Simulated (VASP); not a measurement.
# CdInS2 (P-3m1) in VASP: notebook

Runs on CdInS2. Level: PBE. Tasks: single point, relaxation of cell and atoms.

Everything below comes from runs of VASP 6.6.1. Logs are shortened: lines on timing, memory, paths and dates and some standing lists are left out, and cuts for length are marked.

### Step 1. The cell of the first run

Symmetry: P-3m1, No. 164, trigonal system. Conventional cell: a = 3.679 Å, b = 3.679 Å, c = 6.633 Å, α = 90.00°, β = 90.00°, γ = 120.00°. Within 3.5 Å of Cd (site symmetry -3m) lie 6 S at 2.67 Å and 2 In at 3.32 Å. In (site symmetry -3m) has 6 S at 2.72 Å and 2 Cd at 3.32 Å and 6 In at 3.68 Å within 3.7 Å. S (site symmetry 3m) has 3 Cd at 2.67 Å and 3 In at 2.72 Å within 3.5 Å.

### Step 2. Single point, PBE

The input, INCAR:

```
SYSTEM = CdInS2
PREC     = Accurate       ! precision mode
ENCUT    = 520            ! plane-wave cutoff, eV
EDIFF    = 1E-7           ! SCF threshold, eV
ISMEAR   = 1              ! smearing method
SIGMA    = 0.1            ! smearing width, eV
LREAL    = .FALSE.        ! projectors in reciprocal space
LASPH    = .TRUE.         ! aspherical terms in the spheres
NELM     = 80             ! most SCF steps
ALGO     = Normal         ! electronic algorithm
ISIF     = 2              ! what is computed and relaxed
LWAVE    = .FALSE.        ! write WAVECAR
LCHARG   = .FALSE.        ! write CHGCAR
GGA      = PE             ! functional
NBANDS   = 26             ! bands
```

The input, KPOINTS:

```
Automatic mesh
0
G
  6 6 3
  0 0 0
```

The input, POSCAR:

```
CdInS2
1.0
    3.6789732096      0.0000000000      0.0000000000
   -1.8394866048      3.1860842594      0.0000000000
    0.0000000000      0.0000000000      6.6329962132
Cd In S
1 1 2
Direct
    0.0000000000      0.0000000000      0.0000000000
    0.0000000000      0.0000000000      0.5000000000
    0.6666666667      0.3333333333      0.7557677859
    0.3333333333      0.6666666667      0.2442322141
```

Potentials or basis: VASP PAW PBE potentials, release 64 (Cd, In_d, S).

Started as:

```sh
$ cat potpaw_PBE.64/Cd/POTCAR potpaw_PBE.64/In_d/POTCAR potpaw_PBE.64/S/POTCAR > POTCAR
$ mpirun -np 1 vasp_std > vasp.out
```

OUTCAR:

```text
SYSTEM = CdInS2
   PREC = Accurate
   ENCUT = 520
   EDIFF = 1E-7
   ISMEAR = 1
   LREAL = .FALSE.
   LASPH = .TRUE.
   NELM = 80
   ISIF = 2
   GGA = PE

 ion  position               nearest neighbor table
   1  0.000  0.000  0.000-   3 2.67   4 2.67   3 2.67   4 2.67   3 2.67   4 2.67   2 3.32   2 3.32

   2  0.000  0.000  0.500-   3 2.72   4 2.72   3 2.72   4 2.72   3 2.72   4 2.72   1 3.32   1 3.32

   3  0.667  0.333  0.756-   1 2.67   1 2.67   1 2.67   2 2.72   2 2.72   2 2.72
   4  0.333  0.667  0.244-   1 2.67   1 2.67   1 2.67   2 2.72   2 2.72   2 2.72

  LATTYP: Found a hexagonal cell.
 ALAT       =     3.6789732096
 C/A-ratio  =     1.8029476800

  Lattice vectors:

 A1 = (   3.6789732096,   0.0000000000,   0.0000000000)
 A2 = (  -1.8394866048,   3.1860842594,   0.0000000000)
 A3 = (   0.0000000000,   0.0000000000,   6.6329962132)

Analysis of symmetry for initial positions (statically):
=====================================================================
 Subroutine PRICEL returns:
 Original cell was already a primitive cell.

 Routine SETGRP: Setting up the symmetry group for a
 hexagonal supercell.

 Subroutine GETGRP returns: Found 12 space group operations
 (whereof 12 operations were pure point group operations)
 out of a pool of 24 trial point group operations.

The static configuration has the point symmetry D_3d.

Analysis of symmetry for dynamics (positions and initial velocities):
=====================================================================
 Subroutine PRICEL returns:
 Original cell was already a primitive cell.

 Routine SETGRP: Setting up the symmetry group for a
 hexagonal supercell.

 Subroutine GETGRP returns: Found 12 space group operations
 (whereof 12 operations were pure point group operations)
 out of a pool of 24 trial point group operations.

The dynamic configuration has the point symmetry D_3d.

 Subroutine INISYM returns: Found 12 space group operations
 (whereof 12 operations are pure point group operations),
 and found     1 'primitive' translations

----------------------------------------------------------------------------------------

                                     Primitive cell

  volume of cell :      77.7488

  direct lattice vectors                    reciprocal lattice vectors
     3.678973210  0.000000000  0.000000000     0.271814972  0.156932447  0.000000000
    -1.839486605  3.186084259  0.000000000     0.000000000  0.313864895  0.000000000
     0.000000000  0.000000000  6.632996213     0.000000000  0.000000000  0.150761431

  length of vectors
     3.678973210  3.678973210  6.632996213     0.313864895  0.313864895  0.150761431

  position of ions in fractional coordinates (direct lattice)
     0.000000000  0.000000000  0.000000000
     0.000000000  0.000000000  0.500000000
     0.666666667  0.333333333  0.755767786
     0.333333333  0.666666667  0.244232214

  ion indices of the primitive-cell ions
   primitive index   ion index
                 1           1
                 2           2
                 3           3
                 4           4

----------------------------------------------------------------------------------------

 KPOINTS: Automatic mesh

Automatic generation of k-mesh.
 Grid dimensions read from file:
 generate k-points for:    6    6    3

 Generating k-lattice:

  Cartesian coordinates                     Fractional coordinates (reciprocal lattice)
     0.045302495  0.026155408  0.000000000     0.166666667  0.000000000  0.000000000
     0.000000000  0.052310816  0.000000000     0.000000000  0.166666667  0.000000000
     0.000000000  0.000000000  0.050253810     0.000000000  0.000000000  0.333333333

  Length of vectors
     0.052310816  0.052310816  0.050253810

  Shift w.r.t. Gamma in fractional coordinates (k-lattice)
     0.000000000  0.000000000  0.000000000

 Subroutine IBZKPT returns following result:
 ===========================================

 Found     17 irreducible k-points:

 Following reciprocal coordinates:
            Coordinates               Weight
  0.000000  0.000000  0.000000      1.000000
  0.166667  0.000000  0.000000      6.000000
  0.333333  0.000000  0.000000      6.000000
  0.500000  0.000000  0.000000      3.000000
  0.166667  0.166667  0.000000      6.000000
  0.333333  0.166667  0.000000     12.000000
[... 9 lines left out ...]
 -0.166667  0.500000  0.333333     12.000000
  0.333333  0.333333  0.333333      4.000000
   k-points           NKPTS =     17   k-points in BZ     NKDIM =     17   number of bands    NBANDS=     26
   number of dos      NEDOS =    301   number of ions     NIONS =      4
   total plane-waves  NPLWV =  39200
   dimension x,y,z NGX =    28 NGY =   28 NGZ =   50
   dimension x,y,z NGXF=    56 NGYF=   56 NGZF=  100
   ions per type =               1   1   2
   NGX,Y,Z   is equivalent  to a cutoff of  12.65, 12.65, 12.53 a.u.
   NGXF,Y,Z  is equivalent  to a cutoff of  25.31, 25.31, 25.06 a.u.
 SYSTEM =  CdInS2
   PREC   = accura    normal or accurate (medium, high low for compatibility)
   ISTART =      0    job   : 0-new  1-cont  2-samecut
   ICHARG =      2    charge: 1-file 2-atom 10-const
   ISPIN  =      1    spin polarized calculation?
   LNONCOLLINEAR =      F non collinear calculations
   LSORBIT =      F    spin-orbit coupling
   LASPH  =      T    aspherical Exc in radial PAW
   ENCUT  =  520.0 eV  38.22 Ry    6.18 a.u.   6.84  6.84 12.33*2*pi/ulx,y,z
   NELM   =     80;   NELMIN=  2; NELMDL= -5     # of ELM steps
   EDIFF  = 0.1E-06   stopping-criterion for ELM
   LREAL  =      F    real-space projection
   EDIFFG = 0.1E-05   stopping-criterion for IOM
   NSW    =      0    number of steps for IOM
   IBRION =     -1    ionic relax: 0-MD 1-quasi-New 2-CG
   NFREE  =      0    steps in history (QN), initial steepest desc. (CG)
   ISIF   =      2    stress and relaxation
   ISYM   =      2    0-nonsym 1-usesym 2-fastsym
   POTIM  = 0.5000    time-step for ionic-motion
   TEBEG  =    0.0;   TEEND  =   0.0 temperature during run
   PSTRESS=    0.0 pullay stress
   NELECT =      37.0000    total number of electrons
   NUPDOWN=      -1.0000    fix difference up-down
   EMIN   =  10.00;   EMAX   =-10.00  energy-range for DOS
   EFERMI =   0.00;   METHOD = LEGACY
   ISMEAR =     1;   SIGMA  =   0.10  broadening in eV -4-tet -1-fermi 0-gaus
   EFERMI_NEDOS =   21; number of points for ismear=-14 and -15
   IALGO  =     38    algorithm
   IMIX   =      4    mixing-type and parameters
     AMIX     =   0.40;   BMIX     =  1.00
     AMIX_MAG =   1.60;   BMIX_MAG =  1.00
  volume/ion in A,a.u.               =      19.44       131.17
  Fermi-wavevector in a.u.,A,eV,Ry     =   1.278137  2.415329 22.226955  1.633635
  Thomas-Fermi vector in A             =   2.410697
   LORBIT       =      0    0 simple, 1 ext, 2 COOP (PROOUT), +10 PAW based schemes
   GGA     = PE    functional components
   LHFCALC =     F    Hartree Fock is set to
   AEXX    =    0.0000 exact exchange contribution
   IVDW    =     0    specifies the selected vdW correction
   LEPSILON=     F    determine dielectric tensor
   LRPA    =     F    only Hartree local field effects (RPA)
 non-spin polarized calculation
 Methfessel and Paxton  Order N= 1 SIGMA  =   0.10
  energy-cutoff  :      520.00
  volume of cell :       77.75
 maximum number of plane-waves:      2109
   NGX = 13   NGY = 13   NGZ = 25

 number of electron      36.9999995 magnetization

 Free energy of the ion-electron system (eV)
  ---------------------------------------------------
  ext. energy  EPLUGINS =         0.00000000
  ---------------------------------------------------
  free energy    TOTEN  =       -12.77412726 eV

  energy without entropy =      -12.77278300  energy(sigma->0) =      -12.77367917

 E-fermi :   6.8434     XC(G=0): -10.7005

 val. band max:        6.7957512691   @ k =  -0.1667   0.5000   0.3333
 cond. band min:       6.8678861982   @ k =   0.5000   0.0000   0.0000
 fundamental gap:      0.0721349291
 Fermi energy:         6.8433736252

 k-point     1 :       0.0000    0.0000    0.0000
  band No.  band energies     occupation
      1      -8.2614      2.00000
      2      -8.1613      2.00000
      3      -8.1613      2.00000
      4      -8.0569      2.00000
      5      -8.0530      2.00000
      6      -8.0530      2.00000
[... 18 lines left out ...]
     25      14.1789      0.00000
     26      14.1789      0.00000

 k-point     2 :       0.1667    0.0000    0.0000
  band No.  band energies     occupation
      1      -8.3169      2.00000
      2      -8.1761      2.00000
      3      -8.1327      2.00000
      4      -8.0932      2.00000
      5      -8.0511      2.00000
      6      -7.8480      2.00000
[... 18 lines left out ...]
     25      13.0365      0.00000
     26      13.3354      0.00000

 k-point     3 :       0.3333    0.0000    0.0000
  band No.  band energies     occupation
      1      -8.5519      2.00000
      2      -8.1462      2.00000
      3      -8.1122      2.00000
      4      -8.0806      2.00000
      5      -8.0088      2.00000
      6      -7.1975      2.00000
[... 18 lines left out ...]
     25      13.1846      0.00000
     26      15.0855      0.00000

 k-point     4 :       0.5000    0.0000    0.0000
  band No.  band energies     occupation
      1      -8.6429      2.00000
      2      -8.1589      2.00000
      3      -8.1153      2.00000
      4      -8.0523      2.00000
      5      -7.9735      2.00000
      6      -6.7159      2.00000
[... 18 lines left out ...]
     25      12.9179      0.00000
     26      16.3009      0.00000
[... 293 lines left out ...]
      1      -8.5629      2.00000
      2      -8.2252      2.00000
      3      -8.1235      2.00000
      4      -8.0586      2.00000
      5      -8.0082      2.00000
      6      -6.6768      2.00000
[... 18 lines left out ...]
     25      13.3768      0.00000
     26      14.1498      0.00000

 k-point    16 :      -0.1667    0.5000    0.3333
  band No.  band energies     occupation
      1      -8.5574      2.00000
      2      -8.2278      2.00000
      3      -8.1232      2.00000
      4      -8.0588      2.00000
      5      -8.0085      2.00000
      6      -6.7424      2.00000
[... 18 lines left out ...]
     25      13.4432      0.00000
     26      14.1290      0.00000

 k-point    17 :       0.3333    0.3333    0.3333
  band No.  band energies     occupation
      1      -8.4279      2.00000
      2      -8.4279      2.00000
      3      -8.0599      2.00000
      4      -8.0599      2.00000
      5      -8.0553      2.00000
      6      -6.2674      2.00000
[... 18 lines left out ...]
     25      13.6508      0.00000
     26      13.6508      0.00000

------------------------ aborting loop because EDIFF is reached ----------------------------------------

  FORCE on cell =-STRESS in cart. coord.  units (eV):
  Direction    XX          YY          ZZ          XY          YZ          ZX
  --------------------------------------------------------------------------------------
  -------------------------------------------------------------------------------------
  Total        4.9453864      4.9453864      5.0023984      0.0000000      0.0000000      0.0000000
  in kB      101.9100884    101.9100884    103.0849417      0.0000000      0.0000000      0.0000000
  external PRESSURE =     102.3017062 kB  Pullay stress =       0.0000000 kB

 VOLUME and BASIS-vectors are now :
 -----------------------------------------------------------------------------
  energy-cutoff  :      520.00
  volume of cell :       77.75
      direct lattice vectors                 reciprocal lattice vectors
     3.678973210  0.000000000  0.000000000     0.271814972  0.156932447  0.000000000
    -1.839486605  3.186084259  0.000000000     0.000000000  0.313864895  0.000000000
     0.000000000  0.000000000  6.632996213     0.000000000  0.000000000  0.150761431

 POSITION                                       TOTAL-FORCE (eV/Angst)
 -----------------------------------------------------------------------------------
      0.00000      0.00000      0.00000         0.000000      0.000000      0.000000
      0.00000      0.00000      3.31650         0.000000      0.000000      0.000000
      1.83949      1.06203      5.01300        -0.000000      0.000000     -0.042004
     -0.00000      2.12406      1.61999        -0.000000     -0.000000      0.042004
 -----------------------------------------------------------------------------------
    total drift:                               -0.000000     -0.000000      0.000000

  FREE ENERGIE OF THE ION-ELECTRON SYSTEM (eV)
  ---------------------------------------------------
  free  energy   TOTEN  =       -12.7741272607 eV

  energy  without entropy=      -12.7727829969  energy(sigma->0) =      -12.77367917
```

It took 30 s on 1 thread of Intel Xeon 8481C, shared host; peak memory 0.2 GiB.

What came out:

```
Free energy            : -12.7741 eV
Pressure               : 10.2 GPa
Largest force          : 0.042 eV/Å
Band gap on the k mesh : zero (an odd number of electrons rules out a gap without spin polarisation)
```

Forces on the atoms (eV/Å):
```
Cd   0.000  0.000  0.000
In   0.000  0.000  0.000
S    0.000  0.000 -0.042
S    0.000  0.000  0.042
```

Stress tensor (GPa, compression positive):
```
10.19  0.00  0.00
 0.00 10.19  0.00
 0.00  0.00 10.31
```

Caveat: the cell stands under pressure; spin-orbit coupling is left out, which moves the levels of the heavy elements; an odd number of electrons without spin polarisation forces a metal; a magnetic or distorted state may lie lower.

(Part 1 of 3 ends here.)

The gap in the log of VASP goes by the Fermi energy; the results here count the filled bands.